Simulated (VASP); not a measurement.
# Ag (Fm-3m) in VASP: notebook

The runs below take Ag through single point, with r2SCAN.

Program: VASP 6.6.1. These are calculated values, not measurements. Logs are shortened: lines on timing, memory, paths and dates and some standing lists are left out, and cuts for length are marked.

### Step 1. The cell of the first run

It takes space group Fm-3m (No. 225, cubic). The conventional cell has a = 3.882 Å, b = 3.882 Å, c = 3.882 Å, α = 90.00°, β = 90.00°, γ = 90.00°. Within 3.6 Å of Ag (site symmetry m-3m) lie 12 Ag at 2.74 Å.

### Step 2. Single point, r2SCAN (strain -0.050 along x and y, -0.050 along z)

POSCAR

```
Ag
1.0
    0.0000000000      1.9409450000      1.9409450000
    1.9409450000      0.0000000000      1.9409450000
    1.9409450000      1.9409450000      0.0000000000
Ag
1
Direct
    0.0000000000      0.0000000000      0.0000000000
```

INCAR.step1

```
ALGO = Normal
EDIFF = 1E-4
ENCUT = 520
GGA = PE
ISMEAR = 0
LASPH = T
LCHARG = F
LREAL = F
LWAVE = T
NBANDS = 12
NELM = 60
PREC = Accurate
SIGMA = 0.15
```

INCAR.step2

```
ALGO = Normal
EDIFF = 1E-7
ENCUT = 520
ISIF = 2
ISMEAR = 0
ISTART = 1
LASPH = T
LCHARG = F
LMIXTAU = T
LREAL = F
LWAVE = F
METAGGA = R2SCAN
NBANDS = 12
NELM = 60
PREC = Accurate
SIGMA = 0.15
```

KPOINTS

```
k-points
0
Gamma
  20 20 20
```

Potentials or basis: VASP PAW PBE potentials, release 64 (Ag).

The run is started by

```sh
> cat potpaw_PBE.64/Ag/POTCAR > POTCAR
> cp INCAR.step1 INCAR
> mpirun -np 1 vasp_std > vasp.out
> cp INCAR.step2 INCAR
> mpirun -np 1 vasp_std > vasp.out
```

OUTCAR:

```text
EDIFF = 1E-7
   ENCUT = 520
   ISIF = 2
   ISMEAR = 0
   ISTART = 1
   LASPH = T
   LREAL = F
   METAGGA = R2SCAN
   NELM = 60
   PREC = Accurate

 ion  position               nearest neighbor table
   1  0.000  0.000  0.000-

  LATTYP: Found a face centered cubic cell.
 ALAT       =     3.8818900000

  Lattice vectors:

 A1 = (   0.0000000000,   1.9409450000,   1.9409450000)
 A2 = (   1.9409450000,   0.0000000000,   1.9409450000)
 A3 = (   1.9409450000,   1.9409450000,   0.0000000000)

Analysis of symmetry for initial positions (statically):
=====================================================================
 Subroutine PRICEL returns:
 Original cell was already a primitive cell.

 Routine SETGRP: Setting up the symmetry group for a
 face centered cubic supercell.

 Subroutine GETGRP returns: Found 48 space group operations
 (whereof 48 operations were pure point group operations)
 out of a pool of 48 trial point group operations.

The static configuration has the point symmetry O_h .

Analysis of symmetry for dynamics (positions and initial velocities):
=====================================================================
 Subroutine PRICEL returns:
 Original cell was already a primitive cell.

 Routine SETGRP: Setting up the symmetry group for a
 face centered cubic supercell.

 Subroutine GETGRP returns: Found 48 space group operations
 (whereof 48 operations were pure point group operations)
 out of a pool of 48 trial point group operations.

The dynamic configuration has the point symmetry O_h .

 Subroutine INISYM returns: Found 48 space group operations
 (whereof 48 operations are pure point group operations),
 and found     1 'primitive' translations

----------------------------------------------------------------------------------------

                                     Primitive cell

  volume of cell :      14.6241

  direct lattice vectors                    reciprocal lattice vectors
     0.000000000  1.940945000  1.940945000    -0.257606475  0.257606475  0.257606475
     1.940945000  0.000000000  1.940945000     0.257606475 -0.257606475  0.257606475
     1.940945000  1.940945000  0.000000000     0.257606475  0.257606475 -0.257606475

  length of vectors
     2.744910743  2.744910743  2.744910743     0.446187503  0.446187503  0.446187503

  position of ions in fractional coordinates (direct lattice)
     0.000000000  0.000000000  0.000000000

  ion indices of the primitive-cell ions
   primitive index   ion index
                 1           1

----------------------------------------------------------------------------------------

 KPOINTS: k-points

Automatic generation of k-mesh.
 Grid dimensions read from file:
 generate k-points for:   20   20   20

 Generating k-lattice:

  Cartesian coordinates                     Fractional coordinates (reciprocal lattice)
    -0.012880324  0.012880324  0.012880324     0.050000000  0.000000000  0.000000000
     0.012880324 -0.012880324  0.012880324     0.000000000  0.050000000  0.000000000
     0.012880324  0.012880324 -0.012880324     0.000000000  0.000000000  0.050000000

  Length of vectors
     0.022309375  0.022309375  0.022309375

  Shift w.r.t. Gamma in fractional coordinates (k-lattice)
     0.000000000  0.000000000  0.000000000

 Subroutine IBZKPT returns following result:
 ===========================================

 Found    256 irreducible k-points:

 Following reciprocal coordinates:
            Coordinates               Weight
  0.000000  0.000000  0.000000      1.000000
  0.050000  0.000000  0.000000      8.000000
  0.100000  0.000000  0.000000      8.000000
  0.150000  0.000000  0.000000      8.000000
  0.200000  0.000000  0.000000      8.000000
  0.250000  0.000000  0.000000      8.000000
[... 16 lines left out ...]
 -0.400000  0.050000  0.000000     24.000000
 -0.350000  0.050000  0.000000     24.000000
 [... further k-points ...]
   k-points           NKPTS =    256   k-points in BZ     NKDIM =    256   number of bands    NBANDS=     12
   number of dos      NEDOS =    301   number of ions     NIONS =      1
   total plane-waves  NPLWV =   8000
   dimension x,y,z NGX =    20 NGY =   20 NGZ =   20
   dimension x,y,z NGXF=    40 NGYF=   40 NGZF=   40
   ions per type =               1
   NGX,Y,Z   is equivalent  to a cutoff of  12.11, 12.11, 12.11 a.u.
   NGXF,Y,Z  is equivalent  to a cutoff of  24.23, 24.23, 24.23 a.u.
 SYSTEM =  unknown system
   PREC   = accura    normal or accurate (medium, high low for compatibility)
   ISTART =      1    job   : 0-new  1-cont  2-samecut
   ICHARG =      0    charge: 1-file 2-atom 10-const
   ISPIN  =      1    spin polarized calculation?
   LNONCOLLINEAR =      F non collinear calculations
   LSORBIT =      F    spin-orbit coupling
   LASPH  =      T    aspherical Exc in radial PAW
   ENCUT  =  520.0 eV  38.22 Ry    6.18 a.u.   5.10  5.10  5.10*2*pi/ulx,y,z
   NELM   =     60;   NELMIN=  2; NELMDL=  0     # of ELM steps
   EDIFF  = 0.1E-06   stopping-criterion for ELM
   LREAL  =      F    real-space projection
   EDIFFG = 0.1E-05   stopping-criterion for IOM
   NSW    =      0    number of steps for IOM
   IBRION =     -1    ionic relax: 0-MD 1-quasi-New 2-CG
   NFREE  =      0    steps in history (QN), initial steepest desc. (CG)
   ISIF   =      2    stress and relaxation
   ISYM   =      2    0-nonsym 1-usesym 2-fastsym
   POTIM  = 0.5000    time-step for ionic-motion
   TEBEG  =    0.0;   TEEND  =   0.0 temperature during run
   PSTRESS=    0.0 pullay stress
   NELECT =      11.0000    total number of electrons
   NUPDOWN=      -1.0000    fix difference up-down
   EMIN   =  10.00;   EMAX   =-10.00  energy-range for DOS
   EFERMI =   0.00;   METHOD = LEGACY
   ISMEAR =     0;   SIGMA  =   0.15  broadening in eV -4-tet -1-fermi 0-gaus
   EFERMI_NEDOS =   21; number of points for ismear=-14 and -15
   IALGO  =     38    algorithm
   IMIX   =      4    mixing-type and parameters
     AMIX     =   0.40;   BMIX     =  1.00
     AMIX_MAG =   1.60;   BMIX_MAG =  1.00
  volume/ion in A,a.u.               =      14.62        98.69
  Fermi-wavevector in a.u.,A,eV,Ry     =   1.488844  2.813507 30.159438  2.216656
  Thomas-Fermi vector in A             =   2.601827
   LORBIT       =      0    0 simple, 1 ext, 2 COOP (PROOUT), +10 PAW based schemes
   METAGGA = R2SCAN    functional components
   LHFCALC =     F    Hartree Fock is set to
   AEXX    =    0.0000 exact exchange contribution
   IVDW    =     0    specifies the selected vdW correction
   LEPSILON=     F    determine dielectric tensor
   LRPA    =     F    only Hartree local field effects (RPA)
 non-spin polarized calculation
 Gauss-broadening in eV      SIGMA  =   0.15
  energy-cutoff  :      520.00
  volume of cell :       14.62
 maximum number of plane-waves:       411
   NGX = 11   NGY = 11   NGZ = 11

 number of electron      11.0000004 magnetization

 Free energy of the ion-electron system (eV)
  ---------------------------------------------------
  ext. energy  EPLUGINS =         0.00000000
  ---------------------------------------------------
  free energy    TOTEN  =       -21.16240184 eV

  energy without entropy =      -21.16011772  energy(sigma->0) =      -21.16125978

 E-fermi :  10.7874     XC(G=0): -14.0765

 val. band max:       10.7862314836   @ k =  -0.4500   0.1000   0.0500
 cond. band min:      10.8241146227   @ k =   0.5000   0.3500   0.1500
 fundamental gap:      0.0378831390
 Fermi energy:        10.7874347791

 k-point     1 :       0.0000    0.0000    0.0000
  band No.  band energies     occupation
      1       1.5346      2.00000
      2       4.9678      2.00000
      3       4.9678      2.00000
      4       4.9678      2.00000
      5       6.3428      2.00000
      6       6.3428      2.00000
      7      27.6916      0.00000
      8      32.4013      0.00000
      9      32.4013      0.00000
     10      32.4013      0.00000
     11      37.7593      0.00000
     12      40.0843      0.00000

 k-point     2 :       0.0500    0.0000    0.0000
  band No.  band energies     occupation
      1       1.6269      2.00000
      2       4.9419      2.00000
      3       4.9968      2.00000
      4       4.9968      2.00000
      5       6.3304      2.00000
      6       6.3304      2.00000
      7      27.7544      0.00000
      8      31.6677      0.00000
      9      32.4769      0.00000
     10      32.4769      0.00000
     11      38.2083      0.00000
     12      39.9092      0.00000

 k-point     3 :       0.1000    0.0000    0.0000
  band No.  band energies     occupation
      1       1.8946      2.00000
      2       4.8775      2.00000
      3       5.0743      2.00000
      4       5.0743      2.00000
      5       6.3031      2.00000
      6       6.3031      2.00000
      7      27.8413      0.00000
      8      30.1773      0.00000
      9      32.6880      0.00000
     10      32.6880      0.00000
     11      37.7485      0.00000
     12      39.3961      0.00000

 k-point     4 :       0.1500    0.0000    0.0000
  band No.  band energies     occupation
      1       2.3008      2.00000
      2       4.8227      2.00000
      3       5.1701      2.00000
      4       5.1701      2.00000
      5       6.2919      2.00000
      6       6.2919      2.00000
      7      27.3055      0.00000
      8      29.0504      0.00000
      9      32.9819      0.00000
     10      32.9819      0.00000
     11      36.7626      0.00000
     12      38.5445      0.00000

 k-point     5 :       0.2000    0.0000    0.0000
  band No.  band energies     occupation
      1       2.7486      2.00000
      2       4.8886      2.00000
      3       5.2334      2.00000
      4       5.2334      2.00000
      5       6.3467      2.00000
      6       6.3467      2.00000
      7      25.6092      0.00000
      8      28.8161      0.00000
      9      33.2506      0.00000
     10      33.2506      0.00000
     11      36.1916      0.00000
     12      37.5583      0.00000
[... 228 lines left out ...]
      1       2.9699      2.00000
      2       4.8845      2.00000
      3       4.9746      2.00000
      4       7.1493      2.00000
      5       7.4129      2.00000
      6      10.2061      2.00000
      7      15.5384      0.00000
      8      26.9622      0.00000
      9      30.6432      0.00000
     10      30.7524      0.00000
     11      37.0532      0.00000
     12      37.1292      0.00000

 k-point    22 :      -0.4500    0.0500    0.0000
  band No.  band energies     occupation
      1       2.9783      2.00000
      2       4.8975      2.00000
      3       4.9740      2.00000
      4       7.1722      2.00000
      5       7.3423      2.00000
      6      10.0307      2.00000
      7      15.7699      0.00000
      8      26.9807      0.00000
      9      30.4317      0.00000
     10      31.1039      0.00000
     11      36.9702      0.00000
     12      37.1068      0.00000

 k-point    23 :      -0.4000    0.0500    0.0000
  band No.  band energies     occupation
      1       3.0301      2.00000
      2       4.9476      2.00000
      3       5.0106      2.00000
      4       7.0388      2.00000
      5       7.1730      2.00000
      6       9.0887      2.00000
      7      17.0831      0.00000
      8      27.1611      0.00000
      9      30.5059      0.00000
     10      31.7585      0.00000
     11      36.7862      0.00000
     12      36.9275      0.00000

 k-point    24 :      -0.3500    0.0500    0.0000
  band No.  band energies     occupation
      1       3.1112      2.00000
      2       5.0253      2.00000
      3       5.0793      2.00000
      4       6.6996      2.00000
      5       6.9313      2.00000
      6       8.0463      2.00000
      7      18.8782      0.00000
      8      27.4806      0.00000
      9      30.8229      0.00000
     10      32.6918      0.00000
     11      36.4906      0.00000
     12      36.5397      0.00000

 [... further k-points ...]

------------------------ aborting loop because EDIFF is reached ----------------------------------------

  FORCE on cell =-STRESS in cart. coord.  units (eV):
  Direction    XX          YY          ZZ          XY          YZ          ZX
  --------------------------------------------------------------------------------------
  -------------------------------------------------------------------------------------
  Total        2.5971340      2.5971340      2.5971340     -0.0000000     -0.0000000      0.0000000
  in kB      284.5347091    284.5347091    284.5347091     -0.0000000     -0.0000000      0.0000000
  external PRESSURE =     284.5347091 kB  Pullay stress =       0.0000000 kB

 VOLUME and BASIS-vectors are now :
 -----------------------------------------------------------------------------
  energy-cutoff  :      520.00
  volume of cell :       14.62
      direct lattice vectors                 reciprocal lattice vectors
     0.000000000  1.940945000  1.940945000    -0.257606475  0.257606475  0.257606475
     1.940945000  0.000000000  1.940945000     0.257606475 -0.257606475  0.257606475
     1.940945000  1.940945000  0.000000000     0.257606475  0.257606475 -0.257606475

 POSITION                                       TOTAL-FORCE (eV/Angst)
 -----------------------------------------------------------------------------------
      0.00000      0.00000      0.00000         0.000000      0.000000     -0.000000
 -----------------------------------------------------------------------------------
    total drift:                               -0.000000     -0.000000     -0.000000

  FREE ENERGIE OF THE ION-ELECTRON SYSTEM (eV)
  ---------------------------------------------------
  free  energy   TOTEN  =       -21.1624018440 eV

  energy  without entropy=      -21.1601177171  energy(sigma->0) =      -21.16125978
```

It took 84 s on 1 thread of AMD EPYC 9R45 (Zen 5), shared host; peak memory 0.13 GiB.

Results:

```
Free energy            : -21.1624 eV
Pressure               : 28.5 GPa
Band gap on the k mesh : zero (an odd number of electrons rules out a gap without spin polarisation)
```

Caveat: the cell differs from its parent crystal (strain -0.050 along x and y, -0.050 along z); the cell stands under pressure; the PAW data sets were made with another functional, which shifts forces and pressure a little.

[end of part 1 of 2]

The gap in the log of VASP goes by the Fermi energy; the results here count the filled bands.